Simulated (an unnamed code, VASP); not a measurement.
## Zr: VASP beside the unnamed code

The input INCAR:

```
PREC = Accurate
ENCUT = 600
EDIFF = 1E-6
ISMEAR = 0
SIGMA = 0.1
LREAL = F
LASPH = T
NELM = 100
ALGO = Normal
ISIF = 3
LWAVE = F
LCHARG = F
GGA = CA
IBRION = 2
NSW = 100
EDIFFG = -0.002
```

File KPOINTS:

```
Automatic mesh
0
Gamma
  12 12 8
```

POSCAR

```
Zr
1.0
    3.2392314100      0.0000000000      0.0000000000
   -1.6196157100      2.8052566900      0.0000000000
    0.0000000000      0.0000000000      5.1722200000
Zr
2
Direct
    0.3333333300      0.6666666700      0.2500000000
    0.6666666700      0.3333333300      0.7500000000
```

Input for the unnamed code:

```yaml
crystal:
  lattice:
    - [3.23923141, 0.0, 0.0]
    - [-1.61961571, 2.80525669, 0.0]
    - [0.0, 0.0, 5.17222]
  atoms:
    - { symbol: Zr, position: [0.33333333, 0.66666667, 0.25] }
    - { symbol: Zr, position: [0.66666667, 0.33333333, 0.75] }
basis:
  ecutwfc: 420
kpoints:
  mp_grid: { grid: [12, 12, 8] }
hamiltonian:
  xc: lda
  pseudopotentials: { kind: paw, paw: { folder: soft_1 } }
scf:
  occupations: { method: gaussian, width: 0.1 }
output:
  forces: true
  stress: true
  eigenvalues: true
relax:
  adjacent_minimum: "off"
  f_tol: 0.002
  max_steps: 80
  cell: { stress_tol: 0.02 }
```

Alike in both runs: task relaxation of cell and atoms; functional LDA; k mesh 12 × 12 × 8; occupations gaussian, width 0.1 eV; no spin polarisation.

|  | VASP | unnamed code |
| --- | --- | --- |
| version | VASP 6.6.1 | unnamed code |
| potentials or method | VASP PAW LDA potentials, release 64 (Zr_sv) | scalar-relativistic, plane waves, PAW |
| plane-wave cutoff (eV) | 600 | 420 |
| valence electrons in the cell | 24 | 24 |

|  | VASP | unnamed code | unnamed code less VASP |
| --- | --- | --- | --- |
| gap on the k mesh at the Fermi level, each at its own relaxed structure (eV) | none | none | - |
| relaxed volume (Å³/atom) | 21.81 | 21.80 | -0.010 |
| relaxed length of the cell vector where the two differ most in proportion (Å) | 5.065 | 5.062 | -0.0032 |

The unnamed code warns that its potentials were made for another functional, while VASP's fit it. LDA's correlation is that of Perdew and Zunger in VASP and of Perdew and Wang (1992) in the unnamed code. A gap of «none» marks a metal or a gap that the smearing closes.

Time and hardware:

- unnamed code: 6.4 s of wall time on 4 threads of an Intel Xeon Platinum 8488C (Sapphire Rapids), started by `dft run input.yaml --threads 4 --pin off --max-ram 10240MiB --backend cpu --events-out ev --progress --plain --runs-dir out`.

Each time is that of a single run on a host shared with other jobs, which can slow it. The unnamed code's time covers its whole relaxation, of 6 steps. The unnamed code was a development build.
